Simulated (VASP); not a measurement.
# Mo16F (a cell with a defect) in VASP: single point with PBE

Aim: the single point of Mo16F (a cell with a defect) with PBE.

Everything below comes from runs of VASP 6.6.1. Logs are shortened: lines on timing, memory, paths and dates and some standing lists are left out, and cuts for length are marked.

## 1. The cell of the first run

The cell holds a defect, 17 atoms: a = 6.300 Å, b = 6.300 Å, c = 6.300 Å, α = 90.00°, β = 90.00°, γ = 90.00°.

## 2. Single point, PBE

Input file INCAR:

```
SYSTEM = Mo16F
  ALGO = Normal
  EDIFF = 1E-6
  ENCUT = 520
  GGA = PE
  ISIF = 2
  ISMEAR = -1
  LASPH = .True.
  LCHARG = .False.
  LREAL = Auto
  LWAVE = .False.
  NBANDS = 130
  NELM = 100
  PREC = Accurate
  SIGMA = 0.1
```

Input file KPOINTS:

```
k-points
0
Gamma
  3 3 3
  0 0 0
```

Input file POSCAR:

```
Mo16F
1.0
    6.3000000000      0.0000000000      0.0000000000
    0.0000000000      6.3000000000      0.0000000000
    0.0000000000      0.0000000000      6.3000000000
Mo F
16 1
Direct
    0.0046631746      0.0037379365     -0.0000396825
    0.4960277778      0.0037377778     -0.0000390476
    0.0018695238      0.4962769841     -0.0000393651
    0.0024315873      0.0001050794      0.4999609524
    0.2503112698      0.2445725397      0.2456388889
    0.4987788889      0.4962830159     -0.0000395238
    0.4982726984      0.0000966667      0.4999619048
    0.7503177778      0.2482047619      0.2478853968
    0.0302409524      0.4737679365      0.4999606349
    0.2503649206      0.7520306349      0.2484158730
    0.2503112698      0.2445698413      0.7542820635
    0.4702626984      0.4736446032      0.4999590476
    0.7504215873      0.7746038095      0.2199753968
    0.7503176190      0.2482061905      0.7520363492
    0.2503647619      0.7520269841      0.7515057143
    0.7504206349      0.7746052381      0.7799452381
    0.7502125397      0.6241466667      0.4999601587
```

Potentials or basis: VASP PAW PBE potentials, release 64 (Mo_sv, F).

On the command line:

```sh
cat potpaw_PBE.64/Mo_sv/POTCAR potpaw_PBE.64/F/POTCAR > POTCAR
mpirun -np 1 vasp_std > vasp.out
```

OUTCAR:

```text
SYSTEM = Mo16F
   EDIFF = 1E-6
   ENCUT = 520
   GGA = PE
   ISIF = 2
   ISMEAR = -1
   LASPH = .True.
   LREAL = Auto
   NELM = 100
   PREC = Accurate

 ion  position               nearest neighbor table
   1  0.005  0.004  1.000-  16 2.56  13 2.56  11 2.66   5 2.66  10 2.71  15 2.71   8 2.72  14 2.72
                             2 3.10   3 3.10   4 3.15   4 3.15   3 3.20   2 3.20
   2  0.496  0.004  1.000-  16 2.56  13 2.56  11 2.66   5 2.66  10 2.71  15 2.71   8 2.72  14 2.72
                             1 3.10   6 3.10   7 3.15   7 3.15   6 3.20   1 3.20
   3  0.002  0.496  1.000-   5 2.71  11 2.71  14 2.72   8 2.72  15 2.74  10 2.74  13 2.74  16 2.74
                             1 3.10   6 3.13   9 3.16   9 3.16   6 3.17   1 3.20
   4  0.002  0.000  0.500-  11 2.72   5 2.72  10 2.72  15 2.72   8 2.74  14 2.74  16 2.77  13 2.77
                             9 2.99   7 3.12   1 3.15   1 3.15   7 3.18   9 3.32
   5  0.250  0.245  0.246-  12 2.56   9 2.56   1 2.66   2 2.66   3 2.71   6 2.71   4 2.72   7 2.72
                            11 3.10  10 3.10   8 3.15   8 3.15  10 3.20  11 3.20
   6  0.499  0.496  1.000-   5 2.71  11 2.71  14 2.72   8 2.72  15 2.74  10 2.74  13 2.74  16 2.74
                             2 3.10   3 3.13  12 3.16  12 3.16   3 3.17   2 3.20
   7  0.498  0.000  0.500-  11 2.72   5 2.72  10 2.72  15 2.72  14 2.74   8 2.74  16 2.77  13 2.77
                            12 2.99   4 3.12   2 3.15   2 3.15   4 3.18  12 3.32
   8  0.750  0.248  0.248-   2 2.72   1 2.72   6 2.72   3 2.72   7 2.74   4 2.74   9 2.77  12 2.77
                            13 2.99  14 3.12   5 3.15   5 3.15  14 3.18  13 3.32
   9  0.030  0.474  0.500-  17 2.00   5 2.56  11 2.56  15 2.74  10 2.74  14 2.77   8 2.77  12 2.77
                             4 2.99  13 3.13  16 3.13   3 3.16   3 3.16   4 3.32
  10  0.250  0.752  0.248-   2 2.71   1 2.71   7 2.72   4 2.72   6 2.74   3 2.74  12 2.74   9 2.74
                             5 3.10  15 3.13  13 3.16  13 3.16  15 3.17   5 3.20
  11  0.250  0.245  0.754-  12 2.56   9 2.56   1 2.66   2 2.66   3 2.71   6 2.71   4 2.72   7 2.72
                             5 3.10  15 3.10  14 3.15  14 3.15  15 3.20   5 3.20
  12  0.470  0.474  0.500-  17 2.00   5 2.56  11 2.56  15 2.74  10 2.74   8 2.77  14 2.77   9 2.77
                             7 2.99  13 3.13  16 3.13   6 3.16   6 3.16   7 3.32
  13  0.750  0.775  0.220-  17 2.00   1 2.56   2 2.56   3 2.74   6 2.74   4 2.77   7 2.77  16 2.77
                             8 2.99   9 3.13  12 3.13  10 3.16  10 3.16   8 3.32
  14  0.750  0.248  0.752-   2 2.72   1 2.72   6 2.72   3 2.72   7 2.74   4 2.74   9 2.77  12 2.77
                            16 2.99   8 3.12  11 3.15  11 3.15   8 3.18  16 3.32
  15  0.250  0.752  0.752-   2 2.71   1 2.71   7 2.72   4 2.72   6 2.74   3 2.74  12 2.74   9 2.74
                            11 3.10  10 3.13  16 3.16  16 3.16  10 3.17  11 3.20
  16  0.750  0.775  0.780-  17 2.00   1 2.56   2 2.56   3 2.74   6 2.74   4 2.77   7 2.77  13 2.77
                            14 2.99   9 3.13  12 3.13  15 3.16  15 3.16  14 3.32
  17  0.750  0.624  0.500-  12 2.00  13 2.00  16 2.00   9 2.00

  LATTYP: Found a simple cubic cell.
 ALAT       =     6.3000000000

  Lattice vectors:

 A1 = (   6.3000000000,   0.0000000000,   0.0000000000)
[... 163 lines left out ...]
   IALGO  =     38    algorithm
   IMIX   =      4    mixing-type and parameters
     AMIX     =   0.40;   BMIX     =  1.00
     AMIX_MAG =   1.60;   BMIX_MAG =  1.00
  volume/ion in A,a.u.               =      14.71        99.26
  Fermi-wavevector in a.u.,A,eV,Ry     =   1.594428  3.013032 34.588744  2.542201
  Thomas-Fermi vector in A             =   2.692504
   LORBIT       =      0    0 simple, 1 ext, 2 COOP (PROOUT), +10 PAW based schemes
   GGA     = PE    functional components
   LHFCALC =     F    Hartree Fock is set to
   AEXX    =    0.0000 exact exchange contribution
   IVDW    =     0    specifies the selected vdW correction
   LEPSILON=     F    determine dielectric tensor
   LRPA    =     F    only Hartree local field effects (RPA)
 non-spin polarized calculation
  energy-cutoff  :      520.00
  volume of cell :      250.05
 maximum number of plane-waves:      6763
   NGX = 23   NGY = 23   NGZ = 23

 number of electron     230.9999996 magnetization

 Free energy of the ion-electron system (eV)
  ---------------------------------------------------
  ext. energy  EPLUGINS =         0.00000000
  ---------------------------------------------------
  free energy    TOTEN  =      -174.71258348 eV

  energy without entropy =     -174.38327344  energy(sigma->0) =     -174.54792846

 E-fermi :  12.8873     XC(G=0): -13.4980

 val. band max:       12.8433047093   @ k =   0.0000   0.0000   0.0000
 cond. band min:      12.9145185532   @ k =  -0.3333   0.3333   0.0000
 fundamental gap:      0.0712138439
 Fermi energy:        12.8872728080

 k-point     1 :       0.0000    0.0000    0.0000
  band No.  band energies     occupation
      1     -48.3796      2.00000
      2     -48.2484      2.00000
      3     -48.1553      2.00000
      4     -48.1553      2.00000
      5     -48.1025      2.00000
      6     -48.0687      2.00000
[... 1289 lines left out ...]
    126      14.2926      0.00000
    127      14.3566      0.00000
 [bands above 127 left out]

------------------------ aborting loop because EDIFF is reached ----------------------------------------

  FORCE on cell =-STRESS in cart. coord.  units (eV):
  Direction    XX          YY          ZZ          XY          YZ          ZX
  --------------------------------------------------------------------------------------
  -------------------------------------------------------------------------------------
  Total       24.3785735     26.5917825     24.3755281      0.0165096      0.0000000      0.0000000
  in kB      156.2058245    170.3869713    156.1863112      0.1057856      0.0000000      0.0000000
  external PRESSURE =     160.9263690 kB  Pullay stress =       0.0000000 kB

 VOLUME and BASIS-vectors are now :
 -----------------------------------------------------------------------------
  energy-cutoff  :      520.00
  volume of cell :      250.05
      direct lattice vectors                 reciprocal lattice vectors
     6.300000000  0.000000000  0.000000000     0.158730159  0.000000000  0.000000000
     0.000000000  6.300000000  0.000000000     0.000000000  0.158730159  0.000000000
     0.000000000  0.000000000  6.300000000     0.000000000  0.000000000  0.158730159

 POSITION                                       TOTAL-FORCE (eV/Angst)
 -----------------------------------------------------------------------------------
      0.02938      0.02355      6.29975         0.013902      0.009355      0.000000
      3.12498      0.02355      6.29975        -0.011441      0.006114      0.000000
      0.01178      3.12654      6.29975        -0.002186      0.004372      0.000000
      0.01532      0.00066      3.14975        -0.000614     -0.004197      0.000000
      1.57696      1.54081      1.54753         0.000465     -0.008571     -0.012654
      3.14231      3.12658      6.29975         0.003398      0.004220      0.000000
[... 9 lines left out ...]
      4.72765      4.88001      4.91366        -0.004112      0.007319      0.041150
      4.72634      3.93212      3.14975        -0.001047      0.007898      0.000000
 -----------------------------------------------------------------------------------
    total drift:                               -0.002529      0.008527     -0.075113

  FREE ENERGIE OF THE ION-ELECTRON SYSTEM (eV)
  ---------------------------------------------------
  free  energy   TOTEN  =      -174.7125834825 eV

  energy  without entropy=     -174.3832734357  energy(sigma->0) =     -174.54792846
```

OSZICAR:

```text
N       E                     dE             d eps       ncg     rms          rms(c)
DAV:   1     0.314615496668E+04    0.31462E+04   -0.14371E+05  2600   0.189E+03
DAV:   2    -0.981478474913E+01   -0.31560E+04   -0.30991E+04  2708   0.603E+02
DAV:   3    -0.178130096335E+03   -0.16832E+03   -0.16324E+03  3480   0.120E+02
DAV:   4    -0.184960343967E+03   -0.68302E+01   -0.66188E+01  3160   0.172E+01
DAV:   5    -0.185193185181E+03   -0.23284E+00   -0.22891E+00  3192   0.288E+00    0.651E+01
DAV:   6    -0.176414505127E+03    0.87787E+01   -0.28471E+01  3016   0.200E+01    0.205E+01
DAV:   7    -0.176582262335E+03   -0.16776E+00   -0.23488E+01  3312   0.176E+01    0.109E+01
DAV:   8    -0.174719980386E+03    0.18623E+01   -0.12100E+01  3254   0.102E+01    0.356E+00
DAV:   9    -0.174729001082E+03   -0.90207E-02   -0.74734E-01  3152   0.292E+00    0.192E+00
DAV:  10    -0.174720345554E+03    0.86555E-02   -0.24225E-01  3448   0.223E+00    0.102E+00
DAV:  11    -0.174712639384E+03    0.77062E-02   -0.55395E-02  3368   0.102E+00    0.254E-01
DAV:  12    -0.174712826579E+03   -0.18719E-03   -0.70687E-03  3448   0.346E-01    0.178E-01
DAV:  13    -0.174712604223E+03    0.22236E-03   -0.16133E-03  3296   0.185E-01    0.873E-02
DAV:  14    -0.174712582788E+03    0.21435E-04   -0.18119E-04  2944   0.585E-02    0.355E-02
DAV:  15    -0.174712585456E+03   -0.26674E-05   -0.28964E-05  3144   0.231E-02    0.105E-02
DAV:  16    -0.174712585074E+03    0.38176E-06   -0.10112E-05  2528   0.141E-02    0.509E-03
DAV:  17    -0.174712584020E+03    0.10540E-05   -0.19174E-06  1848   0.661E-03    0.215E-03
DAV:  18    -0.174712583483E+03    0.53719E-06   -0.45958E-07  1624   0.348E-03
   1 F= -.17471258E+03 E0= -.17454793E+03  d E =-.329310E+00
```

It took 9.5 min on 1 thread of AMD EPYC 7R13 (Zen 3), shared host; peak memory 0.42 GiB.

Results:

```yaml
Free_energy: -174.7126 eV
Pressure: 16.1 GPa
Largest_force: 0.046 eV/Å
Band_gap_on_the_k_mesh: zero (an odd number of electrons rules out a gap without spin polarisation)
```

Forces on the atoms (eV/Å):
```
Mo   0.014  0.009  0.000
Mo  -0.011  0.006  0.000
Mo  -0.002  0.004  0.000
Mo  -0.001 -0.004  0.000
Mo   0.000 -0.009 -0.013
Mo   0.003  0.004  0.000
Mo   0.000 -0.004  0.000
Mo   0.001  0.003  0.000
Mo   0.044 -0.011  0.000
Mo  -0.001 -0.005  0.002
Mo   0.000 -0.009  0.013
Mo  -0.039 -0.007  0.000
Mo  -0.004  0.007 -0.041
Mo   0.001  0.003  0.000
Mo  -0.001 -0.005 -0.002
Mo  -0.004  0.007  0.041
F   -0.001  0.008  0.000
```

Stress tensor (GPa, compression positive):
```
15.62  0.01  0.00
 0.01 17.04  0.00
 0.00  0.00 15.62
```

The gap in the log of VASP goes by the Fermi energy; the results here count the filled bands.